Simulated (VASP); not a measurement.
# AlN (F-43m) in VASP: a series of runs

Runs on AlN. Level: LDA. Tasks: relaxation of cell and atoms, single point.

Everything below comes from runs of VASP 6.6.1. Logs are shortened: lines on timing, memory, paths and dates and some standing lists are left out, and cuts for length are marked.

## (1) The cell of the first run

The structure is cubic, space group F-43m (No. 216). Conventional cell: a = 4.342 Å, b = 4.342 Å, c = 4.342 Å, α = 90.00°, β = 90.00°, γ = 90.00°. Al (site symmetry -43m) has 4 N at 1.88 Å within 2.5 Å. N (site symmetry -43m) has 4 Al at 1.88 Å within 2.5 Å.

## (2) Relaxation of cell and atoms, LDA, target pressure -3 GPa, at which the enthalpy is minimised

File INCAR:

```
PREC = Accurate
ENCUT = 600
EDIFF = 1E-7
ISMEAR = 0
SIGMA = 0.01
LREAL = False
LASPH = True
NELM = 120
ALGO = Normal
ISIF = 3
LWAVE = False
LCHARG = False
GGA = CA
IBRION = 2
NSW = 80
EDIFFG = -0.001
PSTRESS = -30.0
GGA_COMPAT = False
NELMIN = 4
```

File KPOINTS:

```
regular mesh
0
Gamma
  10 10 10
```

File POSCAR:

```
AlN
1.0
    0.0000000000      2.1711406870      2.1711406870
    2.1711406870      0.0000000000      2.1711406870
    2.1711406870      2.1711406870      0.0000000000
Al N
1 1
Direct
    0.0000000000      0.0000000000      0.0000000000
    0.7500000000      0.7500000000      0.7500000000
```

Potentials or basis: VASP PAW LDA potentials, release 64 (Al, N).

On the command line:

```
cat potpaw_LDA.64/Al/POTCAR potpaw_LDA.64/N/POTCAR > POTCAR
mpirun -np 1 vasp_std > vasp.out
```

OUTCAR:

```text
PREC = Accurate
   ENCUT = 600
   EDIFF = 1E-7
   ISMEAR = 0
   LREAL = False
   LASPH = True
   NELM = 120
   ISIF = 3
   GGA = CA
   IBRION = 2
   NSW = 80
   EDIFFG = -0.001
   PSTRESS = -30.0
   NELMIN = 4

 ion  position               nearest neighbor table
   1  0.000  0.000  0.000-   2 1.88   2 1.88   2 1.88   2 1.88
   2  0.750  0.750  0.750-   1 1.88   1 1.88   1 1.88   1 1.88

  LATTYP: Found a face centered cubic cell.
 ALAT       =     4.3422813740

  Lattice vectors:

 A1 = (   0.0000000000,   2.1711406870,   2.1711406870)
 A2 = (   2.1711406870,   0.0000000000,   2.1711406870)
 A3 = (   2.1711406870,   2.1711406870,   0.0000000000)

Analysis of symmetry for initial positions (statically):
=====================================================================
 Subroutine PRICEL returns:
 Original cell was already a primitive cell.

 Routine SETGRP: Setting up the symmetry group for a
 face centered cubic supercell.

 Subroutine GETGRP returns: Found 24 space group operations
 (whereof 24 operations were pure point group operations)
 out of a pool of 48 trial point group operations.

The static configuration has the point symmetry T_d .

Analysis of symmetry for dynamics (positions and initial velocities):
=====================================================================
 Subroutine PRICEL returns:
 Original cell was already a primitive cell.

 Routine SETGRP: Setting up the symmetry group for a
 face centered cubic supercell.

 Subroutine GETGRP returns: Found 24 space group operations
 (whereof 24 operations were pure point group operations)
 out of a pool of 48 trial point group operations.

The dynamic configuration has the point symmetry T_d .

 Subroutine INISYM returns: Found 24 space group operations
 (whereof 24 operations are pure point group operations),
 and found     1 'primitive' translations

----------------------------------------------------------------------------------------

                                     Primitive cell

  volume of cell :      20.4689

  direct lattice vectors                    reciprocal lattice vectors
     0.000000000  2.171140687  2.171140687    -0.230293690  0.230293690  0.230293690
     2.171140687  0.000000000  2.171140687     0.230293690 -0.230293690  0.230293690
     2.171140687  2.171140687  0.000000000     0.230293690  0.230293690 -0.230293690

  length of vectors
     3.070456605  3.070456605  3.070456605     0.398880371  0.398880371  0.398880371

  position of ions in fractional coordinates (direct lattice)
     0.000000000  0.000000000  0.000000000
     0.750000000  0.750000000  0.750000000

  ion indices of the primitive-cell ions
   primitive index   ion index
                 1           1
                 2           2

----------------------------------------------------------------------------------------

 KPOINTS: regular mesh

Automatic generation of k-mesh.
 Grid dimensions read from file:
 generate k-points for:   10   10   10

 Generating k-lattice:

  Cartesian coordinates                     Fractional coordinates (reciprocal lattice)
    -0.023029369  0.023029369  0.023029369     0.100000000  0.000000000  0.000000000
     0.023029369 -0.023029369  0.023029369     0.000000000  0.100000000  0.000000000
     0.023029369  0.023029369 -0.023029369     0.000000000  0.000000000  0.100000000

  Length of vectors
     0.039888037  0.039888037  0.039888037

  Shift w.r.t. Gamma in fractional coordinates (k-lattice)
     0.000000000  0.000000000  0.000000000

 Subroutine IBZKPT returns following result:
 ===========================================

 Found     47 irreducible k-points:

 Following reciprocal coordinates:
            Coordinates               Weight
  0.000000  0.000000  0.000000      1.000000
  0.100000  0.000000  0.000000      8.000000
  0.200000  0.000000  0.000000      8.000000
  0.300000  0.000000  0.000000      8.000000
  0.400000  0.000000  0.000000      8.000000
  0.500000  0.000000  0.000000      4.000000
[... 16 lines left out ...]
  0.300000  0.300000  0.000000      6.000000
  0.400000  0.300000  0.000000     24.000000
 [... further k-points ...]
   k-points           NKPTS =     47   k-points in BZ     NKDIM =     47   number of bands    NBANDS=      8
   number of dos      NEDOS =    301   number of ions     NIONS =      2
   total plane-waves  NPLWV =  21952
   dimension x,y,z NGX =    28 NGY =   28 NGZ =   28
   dimension x,y,z NGXF=    56 NGYF=   56 NGZF=   56
   ions per type =               1   1
   NGX,Y,Z   is equivalent  to a cutoff of  15.16, 15.16, 15.16 a.u.
   NGXF,Y,Z  is equivalent  to a cutoff of  30.32, 30.32, 30.32 a.u.
 SYSTEM =  unknown system
   PREC   = accura    normal or accurate (medium, high low for compatibility)
   ISTART =      0    job   : 0-new  1-cont  2-samecut
   ICHARG =      2    charge: 1-file 2-atom 10-const
   ISPIN  =      1    spin polarized calculation?
   LNONCOLLINEAR =      F non collinear calculations
   LSORBIT =      F    spin-orbit coupling
   LASPH  =      T    aspherical Exc in radial PAW
   ENCUT  =  600.0 eV  44.10 Ry    6.64 a.u.   6.13  6.13  6.13*2*pi/ulx,y,z
   NELM   =    120;   NELMIN=  4; NELMDL= -5     # of ELM steps
   EDIFF  = 0.1E-06   stopping-criterion for ELM
   LREAL  =      F    real-space projection
   EDIFFG = -.1E-02   stopping-criterion for IOM
   NSW    =     80    number of steps for IOM
   IBRION =      2    ionic relax: 0-MD 1-quasi-New 2-CG
   NFREE  =      1    steps in history (QN), initial steepest desc. (CG)
   ISIF   =      3    stress and relaxation
   ISYM   =      2    0-nonsym 1-usesym 2-fastsym
   POTIM  = 0.5000    time-step for ionic-motion
   TEBEG  =    0.0;   TEEND  =   0.0 temperature during run
   PSTRESS=  -30.0 pullay stress
   NELECT =       8.0000    total number of electrons
   NUPDOWN=      -1.0000    fix difference up-down
   EMIN   =  10.00;   EMAX   =-10.00  energy-range for DOS
   EFERMI =   0.00;   METHOD = LEGACY
   ISMEAR =     0;   SIGMA  =   0.01  broadening in eV -4-tet -1-fermi 0-gaus
   EFERMI_NEDOS =   21; number of points for ismear=-14 and -15
   IALGO  =     38    algorithm
   IMIX   =      4    mixing-type and parameters
     AMIX     =   0.40;   BMIX     =  1.00
     AMIX_MAG =   1.60;   BMIX_MAG =  1.00
  volume/ion in A,a.u.               =      10.23        69.07
  Fermi-wavevector in a.u.,A,eV,Ry     =   1.196943  2.261895 19.492699  1.432673
  Thomas-Fermi vector in A             =   2.332871
   LORBIT       =      0    0 simple, 1 ext, 2 COOP (PROOUT), +10 PAW based schemes
   GGA     = CA    functional components
   LHFCALC =     F    Hartree Fock is set to
   AEXX    =    0.0000 exact exchange contribution
   IVDW    =     0    specifies the selected vdW correction
   LEPSILON=     F    determine dielectric tensor
   LRPA    =     F    only Hartree local field effects (RPA)
 conjugate gradient relaxation of ions
 non-spin polarized calculation
 Gauss-broadening in eV      SIGMA  =   0.01
  energy-cutoff  :      600.00
  volume of cell :       20.47
 maximum number of plane-waves:       701
 NGX is ok and might be reduce to    28

--------------------------------------- Ionic step        1  -------------------------------------------

 number of electron       8.0000000 magnetization

 Free energy of the ion-electron system (eV)
  ---------------------------------------------------
  ext. energy  EPLUGINS =         0.00000000
  ---------------------------------------------------
  free energy    TOTEN  =       -16.37603108 eV

  energy without entropy =      -16.37603108  energy(sigma->0) =      -16.37603108

------------------------ aborting loop because EDIFF is reached ----------------------------------------

  FORCE on cell =-STRESS in cart. coord.  units (eV):
  Direction    XX          YY          ZZ          XY          YZ          ZX
  --------------------------------------------------------------------------------------
  -------------------------------------------------------------------------------------
  Total        0.0696801      0.0696801      0.0696801      0.0000000      0.0000000     -0.0000000
  in kB        5.4541292      5.4541292      5.4541292      0.0000000      0.0000000     -0.0000000
  external PRESSURE =      35.4541292 kB  Pullay stress =     -30.0000000 kB
[... 61 lines left out ...]
  enthalpy is  TOTEN    =       -16.7601801128 eV   P V=       -0.3959700562

--------------------------------------- Ionic step        3  -------------------------------------------

 number of electron       8.0000000 magnetization

 Free energy of the ion-electron system (eV)
  ---------------------------------------------------
  ext. energy  EPLUGINS =         0.00000000
  ---------------------------------------------------
  free energy    TOTEN  =       -16.37323530 eV

  energy without entropy =      -16.37323530  energy(sigma->0) =      -16.37323530

 E-fermi :   5.8373     XC(G=0): -11.2680

 val. band max:        5.7116487537   @ k =   0.0000   0.0000   0.0000
 cond. band min:       8.9352184776   @ k =   0.5000   0.5000   0.0000
 fundamental gap:      3.2235697239
 Fermi energy:         5.8372767726

 k-point     1 :       0.0000    0.0000    0.0000
  band No.  band energies     occupation
      1      -9.1141      2.00000
      2       5.7116      2.00000
      3       5.7116      2.00000
      4       5.7116      2.00000
      5       9.9500      0.00000
      6      18.0500      0.00000
      7      18.0500      0.00000
      8      18.0500      0.00000
[... 243 lines left out ...]
 k-point    24 :       0.4000    0.3000    0.0000
  band No.  band energies     occupation
      1      -7.0442      2.00000
      2       1.5436      2.00000
      3       3.9878      2.00000
      4       4.2921      2.00000
      5      10.5372      0.00000
      6      15.0494      0.00000
      7      17.8132      0.00000
      8      20.0823      0.00000

 [... further k-points ...]
[... 5 lines left out ...]
  --------------------------------------------------------------------------------------
  -------------------------------------------------------------------------------------
  Total       -0.3905795     -0.3905795     -0.3905795      0.0000000     -0.0000000      0.0000000
  in kB      -30.0478170    -30.0478170    -30.0478170      0.0000000     -0.0000000      0.0000000
  external PRESSURE =      -0.0478170 kB  Pullay stress =     -30.0000000 kB
[... 17 lines left out ...]
  FREE ENERGIE OF THE ION-ELECTRON SYSTEM (eV)
  ---------------------------------------------------
  free  energy   TOTEN  =       -16.3732353045 eV

  energy  without entropy=      -16.3732353045  energy(sigma->0) =      -16.37323530

  enthalpy is  TOTEN    =       -16.7631932118 eV   P V=       -0.3899579073

 reached required accuracy - stopping structural energy minimisation
```

Wall time 23 s (1 thread of Intel Xeon (Emerald Rapids), shared host); peak memory 0.14 GiB.

What came out:

| Property | Result |
| --- | --- |
| Free energy | -16.3732 eV |
| Relaxed volume | 10.41 Å³/atom |
| Relaxed cell | a = 3.088 Å, b = 3.088 Å, c = 3.088 Å, α = 60.00°, β = 60.00°, γ = 60.00° |
| Space group after relaxing (to 0.1 Å) | F-43m (No. 216) |
| Energy change on relaxing (the run minimises the enthalpy) | +1.4 meV/atom |
| Ionic steps | 3 |
| Pressure after relaxing | -3.0 GPa |
| Band gap on the k mesh | 3.22 eV (least direct gap 4.24 eV) |

The path:
```csv
step,energy change (eV),largest force (eV/Å),pressure (GPa),volume (Å³)
1,0.0000,0.0000,0.55,20.47
2,0.0118,0.0000,-5.96,21.15
3,0.0028,0.0000,-3.00,20.83
```

Final structure:
```
Al N
1.0
     0.00000    2.18370    2.18370
     2.18370    0.00000    2.18370
     2.18370    2.18370    0.00000
Al N
1 1
Direct
  0.00000 0.00000 0.00000
  0.75000 0.75000 0.75000
```

Caveat: the cell is relaxed towards a set pressure, so the run minimises the enthalpy, not the energy. A k mesh can miss the band edges.

## (3) Relaxation of cell and atoms, LDA, target pressure 15 GPa, at which the enthalpy is minimised

This run uses another cell than the first one, of 9.88 Å³/atom.

Edit INCAR of step 2 so:

```diff
@@ -16,3 +16,3 @@
 EDIFFG = -0.001
-PSTRESS = -30.0
+PSTRESS = 150.0
 GGA_COMPAT = False
```

File KPOINTS:

```
Automatic mesh
0
Gamma
  10 10 10
```

File POSCAR:

```
AlN
1.0
    0.0000000000      2.1455757932      2.1455757932
    2.1455757932      0.0000000000      2.1455757932
    2.1455757932      2.1455757932      0.0000000000
Al N
1 1
Direct
    0.0000000000      0.0000000000      0.0000000000
    0.7500000000      0.7500000000      0.7500000000
```

Potentials or basis: VASP PAW LDA potentials, release 64 (Al, N).

On the command line:

```
cat potpaw_LDA.64/Al/POTCAR potpaw_LDA.64/N/POTCAR > POTCAR
mpirun -np 1 vasp_std > vasp.out
```

It took 12 s on 1 thread of Intel Xeon (Emerald Rapids), shared host; peak memory 0.13 GiB.

Results (log left out):

```yaml
Free_energy: -16.3197 eV
Relaxed_volume: 9.64 Å³/atom
Relaxed_cell: a = 3.009 Å, b = 3.009 Å, c = 3.009 Å, α = 60.00°, β = 60.00°, γ = 60.00°
Space_group_after_relaxing_to_0.1_Å: F-43m (No. 216)
Energy_change_on_relaxing_the_run_minimises_the_enthalpy: +17.7 meV/atom
Ionic_steps: 6
Pressure_after_relaxing: 15.0 GPa
Band_gap_on_the_k_mesh: 3.25 eV (least direct gap 4.95 eV)
```

Step by step:
```tsv
step	energy change (eV)	largest force (eV/Å)	pressure (GPa)	volume (Å³)
1	0.0000	0.0000	8.68	19.75
2	0.1096	0.0000	24.14	18.66
3	0.0351	0.0000	14.94	19.28
4	0.0360	0.0000	15.08	19.27
5	0.0349	0.0000	14.92	19.28
6	0.0354	0.0000	15.00	19.27
```

Final structure:
```
Al N
1.0
     0.00000    2.12800    2.12800
     2.12800    0.00000    2.12800
     2.12800    2.12800    0.00000
Al N
1 1
Direct
  0.00000 0.00000 0.00000
  0.75000 0.75000 0.75000
```

Levels at points of the mesh, in eV from the valence-band top:
| k point | band 1 | band 2 | band 3 | band 4 | band 5 | band 6 | band 7 | band 8 |
| --- | --- | --- | --- | --- | --- | --- | --- | --- |
| (0.00, 0.00, 0.00) | -15.29 | 0.00 | 0.00 | 0.00 | 4.95 | 13.12 | 13.12 | 13.12 |
| (0.50, 0.00, 0.00) | -12.93 | -6.25 | -0.49 | -0.49 | 7.99 | 10.30 | 11.45 | 11.45 |
| (0.50, 0.50, 0.00) | -12.19 | -5.20 | -1.87 | -1.87 | 3.25 | 8.88 | 14.84 | 16.46 |

Caveat: the cell is relaxed towards a set pressure, so the run minimises the enthalpy, not the energy.

## (4) Single point, LDA

This run uses another cell than the first one, of 9.13 Å³/atom.

File INCAR:

```
  PREC = Accurate
  ENCUT = 600
  EDIFF = 1E-6
  ISMEAR = 0
  SIGMA = 0.01
  LREAL = F
  LASPH = T
  NELM = 120
  ALGO = Normal
  ISIF = 2
  LWAVE = F
  LCHARG = F
  GGA = CA
  NBANDS = 11
  GGA_COMPAT = F
```

KPOINTS is that of step 3.

File POSCAR:

```
AlN
1.0
    0.0000000000      2.0897878220      2.0897878220
    2.0897878220      0.0000000000      2.0897878220
    2.0897878220      2.0897878220      0.0000000000
Al N
1 1
Direct
    0.0000000000      0.0000000000      0.0000000000
    0.7500000000      0.7500000000      0.7500000000
```

On the command line:

```
cat potpaw_LDA.64/Al/POTCAR potpaw_LDA.64/N/POTCAR > POTCAR
mpirun -np 1 vasp_std > vasp.out
```

It took 6.8 s on 1 thread of Intel Xeon 8481C, shared host; peak memory 0.13 GiB.

The run converged. Its results:

| Property | Result |
| --- | --- |
| Free energy | -16.1732 eV |
| Pressure | 31.1 GPa |
| Band gap on the k mesh | 3.27 eV (least direct gap 5.20 eV) |

Levels at points of the mesh, in eV from the valence-band top:
```csv
k point,band 2,band 3,band 4,band 5,band 6,band 7
"(0.00, 0.00, 0.00)",0.00,0.00,0.00,5.47,13.69,13.69
"(0.50, 0.00, 0.00)",-6.49,-0.49,-0.49,8.50,10.69,11.80
"(0.50, 0.50, 0.00)",-5.38,-1.93,-1.93,3.27,9.21,15.66
```

Caveat: the cell stands under pressure. A k mesh can miss the band edges.

## (5) Single point, LDA

This run uses another cell than the first one, of 9.88 Å³/atom.

File INCAR:

```
PREC = Accurate
ENCUT = 600
EDIFF = 1E-6
ISMEAR = 0
SIGMA = 0.01
LREAL = False
LASPH = True
NELM = 120
ALGO = Normal
ISIF = 2
LWAVE = False
LCHARG = False
GGA = CA
ISYM = 0
NBANDS = 11
GGA_COMPAT = False
```

KPOINTS is that of step 4.

File POSCAR:

```
AlN
1.0
    0.0000000000      2.1455757932      2.1455757932
    2.1455757932      0.0000000000      2.1455757932
    2.1455757932      2.1455757932      0.0000000000
Al N
1 1
Direct
    0.0000000000      0.0000000000      0.0000000000
    0.7500000000      0.7500000000      0.7500000000
```

On the command line:

```
cat potpaw_LDA.64/Al/POTCAR potpaw_LDA.64/N/POTCAR > POTCAR
mpirun -np 1 vasp_std > vasp.out
```

Wall time 48 s (1 thread of Intel Xeon 8481C, shared host); peak memory 0.23 GiB.

The run converged. Its results:

| Quantity | Value |
| --- | --- |
| Free energy | -16.3552 eV |
| Pressure | 8.7 GPa |
| Band gap on the k mesh | 3.24 eV (least direct gap 4.72 eV) |

Levels at points of the mesh, in eV from the valence-band top:
```
           k point  band 1  band 2  band 3  band 4  band 5  band 6  band 7  band 8
(0.00, 0.00, 0.00)  -15.14    0.00    0.00    0.00    4.72   12.86   12.86   12.86
(0.50, 0.00, 0.00)  -12.86   -6.14   -0.49   -0.49    7.76   10.13   11.30   11.30
(0.00, 0.50, 0.00)  -12.86   -6.14   -0.49   -0.49    7.76   10.13   11.30   11.30
(0.00, 0.00, 0.50)  -12.86   -6.14   -0.49   -0.49    7.76   10.13   11.30   11.30
(0.50, 0.50, 0.50)  -12.86   -6.14   -0.49   -0.49    7.76   10.13   11.30   11.30
(0.50, 0.50, 0.00)  -12.14   -5.12   -1.85   -1.85    3.24    8.73   14.49   16.15
(0.00, 0.50, 0.50)  -12.14   -5.12   -1.85   -1.85    3.24    8.73   14.49   16.15
(0.50, 0.00, 0.50)  -12.14   -5.12   -1.85   -1.85    3.24    8.73   14.49   16.15
```

Caveat: the cell stands under pressure. A k mesh can miss the band edges.

## (6) Summary

```tsv
task	cell	gap on the mesh (eV)	pressure (GPa)
relaxation of cell and atoms	relaxed to -3 GPa from a = 3.070 Å, angles 60.0°, 2 atoms	3.22	-3.0
relaxation of cell and atoms	relaxed to 15 GPa from a = 3.034 Å, angles 60.0°, 2 atoms	3.25	15.0
single point	a = 2.955 Å, angles 60.0°, 2 atoms	3.27	31.1
single point	a = 3.034 Å, angles 60.0°, 2 atoms	3.24	8.7
```

Alike in all rows: level LDA; potentials or basis VASP PAW LDA potentials, release 64 (Al, N); no spin polarisation; k mesh 10 × 10 × 10; cutoff (eV) 600; smearing gaussian 0.01 eV.

Caveats: the cell is relaxed towards a set pressure, so the run minimises the enthalpy, not the energy (at least some runs); the cell stands under pressure (at least some runs).

Total energies depend on the potentials used, so only differences within one code and one set of settings carry meaning.
